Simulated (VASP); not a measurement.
Input of a VASP 6.6.1 run:

Contents of INCAR:

```
SYSTEM = SnO3
PREC     = Accurate       ! precision mode
ENCUT    = 520            ! plane-wave cutoff, eV
EDIFF    = 1E-7           ! SCF threshold, eV
ISMEAR   = -1             ! smearing method
SIGMA    = 0.06122561905347299 ! smearing width, eV
LREAL    = .FALSE.        ! projectors in reciprocal space
LASPH    = .TRUE.         ! aspherical terms in the spheres
NELM     = 60             ! most SCF steps
ALGO     = Normal         ! electronic algorithm
ISIF     = 2              ! what is computed and relaxed
LWAVE    = .FALSE.        ! write WAVECAR
LCHARG   = .FALSE.        ! write CHGCAR
GGA      = PE             ! functional
NBANDS   = 24             ! bands
```

Contents of KPOINTS:

```
regular mesh
0
G
  27 27 27
  0 0 0
```

Contents of POSCAR:

```
SnO3
1.0
    4.0475354536      0.0000000000      0.0000000000
    0.0000000000      4.0475354536      0.0000000000
    0.0000000000      0.0000000000      4.0475354536
Sn O
1 3
Direct
    0.0000000000      0.0000000000      0.0000000000
    0.5000000000      0.0000000000      0.0000000000
    0.0000000000      0.5000000000      0.0000000000
    0.0000000000      0.0000000000      0.5000000000
```

Potentials or basis: VASP PAW PBE potentials, release 64 (Sn_d, O).

Launch:

```bash
$ cat potpaw_PBE.64/Sn_d/POTCAR potpaw_PBE.64/O/POTCAR > POTCAR
$ mpirun -np 1 vasp_std > vasp.out
```

(1) Estimate the band gap on the k mesh.

(2) Predict the pressure.

Answers

(1) zero (bands 16 and 17 overlap by 0.88 eV).

(2) 2.8 GPa.

Caveat: spin-orbit coupling is left out, which moves the levels of the heavy elements.

Time and hardware: the PBE single point behind this (4 atoms in its input) needed 11 min (wall time) on one MPI rank of Intel Xeon 8259CL. The host was shared, so the time is rough.
